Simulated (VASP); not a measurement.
Set up this calculation in VASP 6.6.1, as the native input.

```
Task                   : single point
Functional             : LDA
Potentials or basis    : VASP PAW LDA potentials, release 64 (Ga_d, N_h)
Cutoff                 : 1330 eV
k mesh                 : 8 × 8 × 8
Occupations            : gaussian, width 0.1 eV
Spin                   : no spin polarisation
Dipole correction      : no
Further INCAR settings : ALGO = Normal; EDIFF = 1e-06; NBANDS = 16
```

The structure of GaN lies in POSCAR:

```
GaN
1.0
    0.0000000000      2.0910323418      2.0910323418
    2.0910323418      0.0000000000      2.0910323418
    2.0910323418      2.0910323418      0.0000000000
Ga N
1 1
Direct
    0.0000000000      0.0000000000      0.0000000000
    0.5000000000      0.5000000000      0.5000000000
```

The input as run:

INCAR

```
PREC     = Accurate       # precision mode
ENCUT    = 1330           # plane-wave cutoff, eV
EDIFF    = 1E-6           # SCF threshold, eV
ISMEAR   = 0              # smearing method
SIGMA    = 0.1            # smearing width, eV
LREAL    = F              # projectors in reciprocal space
LASPH    = T              # aspherical terms in the spheres
NELM     = 120            # most SCF steps
ALGO     = Normal         # electronic algorithm
ISIF     = 2              # what is computed and relaxed
LWAVE    = F              # write WAVECAR
LCHARG   = T              # write CHGCAR
GGA      = CA             # functional
LELF     = T              # ELF
LVHAR    = T            
NBANDS   = 16             # bands
GGA_COMPAT= F
```

KPOINTS

```
Automatic mesh
0
Gamma
  8 8 8
```

Potentials or basis: VASP PAW LDA potentials, release 64 (Ga_d, N_h).

The run is started by

```console
$ cat potpaw_LDA.64/Ga_d/POTCAR potpaw_LDA.64/N_h/POTCAR > POTCAR
$ mpirun -np 1 vasp_std > vasp.out
```

Results of the run:

- Pressure: 1.1 GPa
- Band gap on the k mesh: 0.63 eV (least direct gap 3.24 eV)

Wall time 31 s on 1 thread of Intel(R) Xeon(R) Platinum 8375C CPU @ 2.90GHz (Ice Lake) (shared host), peak memory 0.2 GiB.
